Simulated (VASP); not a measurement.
Dy3Br:

```
Dy Br
1.0
     4.80374    0.00000    0.00000
     0.00000    4.80374    0.00000
     0.00000    0.00000    4.80374
Dy Br
3 1
Direct
  0.50000 0.00000 0.50000
  0.00000 0.50000 0.50000
  0.50000 0.50000 0.00000
  0.00000 0.00000 0.00000
```

The cell was generated, and may not be a known phase.

- Program: VASP 6.6.1
- Task: relaxation of cell and atoms
- Functional: PBE
- Potentials or basis: VASP PAW PBE potentials, release 64 (Dy_3, Br), 4f in core
- Cutoff: 500 eV
- k mesh: 10 × 10 × 10
- Occupations: gaussian, width 0.1 eV
- Spin: no spin polarisation

At the start: pressure 1.8 GPa; volume 27.71 Å³/atom.

Question: Where does the relaxation end?

Answer: Over 3 steps the energy falls by 7.4 meV/atom and the volume is 29.12 Å³/atom (+5.1 %); space group Pm-3m (No. 221, to 0.1 Å) before and after.

Step by step:
```tsv
step	energy change (eV)	largest force (eV/Å)	pressure (GPa)	volume (Å³)
1	0.0000	0.0000	1.77	110.85
2	-0.0294	0.0000	0.18	115.83
3	-0.0297	0.0000	0.00	116.47
```

Final structure:
```xyz
4
Lattice="4.8836 0.0000 0.0000 0.0000 4.8836 0.0000 0.0000 0.0000 4.8836" Properties=species:S:1:pos:R:3 pbc="T T T"
Dy    2.4418    0.0000    2.4418
Dy    0.0000    2.4418    2.4418
Dy    2.4418    2.4418    0.0000
Br    0.0000    0.0000    0.0000
```

Caveat: the run has no spin polarisation.

The PBE cell relaxation behind this (4 atoms in its input) took 2.8 min of wall time on one MPI rank of AMD EPYC 9R45 (Zen 5). The command was `mpirun -np 1 vasp_std > vasp.out`. The host was shared with other jobs.
